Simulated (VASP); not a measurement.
The system is GdN.

```
Gd N
1.0
     3.94669    0.00000    0.00000
    -1.97334    3.41793    0.00000
     0.00000    0.00000    4.72967
Gd N
2 2
Direct
  0.66667 0.33333 0.75000
  0.33333 0.66667 0.25000
  0.66667 0.33333 0.25000
  0.33333 0.66667 0.75000
```

The cell was generated, and may not be a known phase.

```yaml
Program: VASP 6.6.1
Task: relaxation of cell and atoms
Functional: PBE
Potentials_or_basis: VASP PAW PBE potentials, release 64 (Gd, N)
Cutoff: 600 eV
k_mesh: 6 × 6 × 4
Occupations: gaussian, width 0.1 eV
Spin: collinear spin, antiferromagnetic start
Starting_moments: "[7.0, -7.0, 0.0, 0.0] μB"
```

At the start: pressure 20.5 GPa; volume 15.95 Å³/atom.

**Question.** How do energy, volume and symmetry change on relaxing?

**Answer.** Over 8 steps the energy falls by 130.0 meV/atom and the volume is 18.14 Å³/atom (+13.7 %); space group P6_3/mmc (No. 194, to 0.1 Å) before and after; moment 0.00 μB per cell.

The path:
| step | energy change (eV) | largest force (eV/Å) | pressure (GPa) | volume (Å³) |
| --- | --- | --- | --- | --- |
| 1 | 0.0000 | 0.0000 | 20.49 | 63.80 |
| 2 | 0.0778 | 0.0000 | -13.78 | 84.50 |
| 3 | -0.5192 | 0.0000 | -0.61 | 72.79 |
| 4 | -0.5196 | 0.0000 | -0.08 | 72.53 |
| 5 | -0.5195 | 0.0000 | 0.19 | 72.35 |
| 6 | -0.5201 | 0.0000 | 0.26 | 72.28 |
| 7 | -0.5201 | 0.0000 | 0.27 | 72.25 |
| 8 | -0.5201 | 0.0000 | -0.26 | 72.56 |

Final structure:
```
Gd N
1.0
     4.08552    0.00000    0.00000
    -2.04276    3.53816    0.00000
     0.00000    0.00000    5.01952
Gd N
2 2
Direct
  0.66667 0.33333 0.75000
  0.33333 0.66667 0.25000
  0.66667 0.33333 0.25000
  0.33333 0.66667 0.75000
```

Caveat: the antiferromagnetic order is the one typed at the start, and another may lie lower; semilocal functionals describe open f shells poorly, which spoils levels, moments and volumes.

Timing: the PBE cell relaxation behind this (4 atoms in its input) took 17 min of wall time on one MPI rank of Intel Xeon 6975P-C (Granite Rapids). Launch command: `mpirun -np 1 vasp_std > vasp.out`. The host was shared with other jobs.
